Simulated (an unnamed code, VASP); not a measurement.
**Yb: VASP beside the unnamed code**

INCAR

```
SYSTEM = Yb
ALGO = Fast ; EDIFF = 1E-6
ENCUT = 520 ; GGA = PE
ISIF = 2 ; ISMEAR = 0
LASPH = .TRUE. ; LCHARG = .FALSE.
LREAL = .FALSE. ; LWAVE = .FALSE.
NBANDS = 18 ; NELM = 80
PREC = Accurate ; SIGMA = 0.15
```

File KPOINTS:

```
k-points
0
G
  14 14 14
  0 0 0
```

The input POSCAR:

```
Yb
1.0
   -0.1436484195      2.6117894455      2.5399652357
    2.4681410260      0.0000000000      2.3963168162
    2.6117894455      2.6117894455     -0.1436484195
Yb
1
Direct
    0.0000000000      0.0000000000      0.0000000000
```

Input for the unnamed code:

```yaml
crystal:
  lattice:
    - [-0.1436484195, 2.6117894455, 2.5399652357]
    - [2.468141026, 0.0, 2.3963168162]
    - [2.6117894455, 2.6117894455, -0.1436484195]
  atoms:
    - { symbol: Yb, position: [0.0, 0.0, 0.0] }
basis:
  ecutwfc: 420
kpoints:
  mp_grid: { grid: [14, 14, 14] }
hamiltonian:
  xc: pbe
scf:
  occupations: { method: gaussian, width: 0.15 }
output:
  forces: true
  stress: true
  eigenvalues: true
```

Change from the starting cell: engineering shear strain xz -0.1100, normal strain along z -0.0275.

Alike in both runs: task single point; functional PBE; k mesh 14 × 14 × 14; occupations gaussian, width 0.15 eV; no spin polarisation.

```csv
,VASP,unnamed code
version,VASP 6.6.1,unnamed code
potentials or method,"VASP PAW PBE potentials, release 64 (Yb)","scalar-relativistic, plane waves, PAW"
plane-wave cutoff (eV),520,420
valence electrons in the cell,24,24
```

VASP gave:

* gap on the k mesh at the Fermi level (eV): none
* pressure (GPa): 1.1
* traceless stress, the component that is largest in VASP (GPa): 2.82

What did the unnamed code give for the same quantities?

gap on the k mesh at the Fermi level (eV): none; pressure (GPa): 0.8; traceless stress, the component that is largest in VASP (GPa): 2.83.

A gap of «none» marks a metal or a gap that the smearing closes. With one functional, cell and mesh, what is left measures potentials, basis and numerics.

Spin-orbit coupling is off throughout.

Cost of the runs:

- unnamed code: 13 s of wall time on 2 threads of an Arm Neoverse V1, started by `dft run input.yaml --threads 2 --pin off --max-ram 5120MiB --backend cpu --events-out ev --progress --plain --runs-dir out`.

Each run was timed once on a shared host, so it is rough. A time includes anything else that the run computed. The unnamed code was a development build. These times show the scale of the cost.
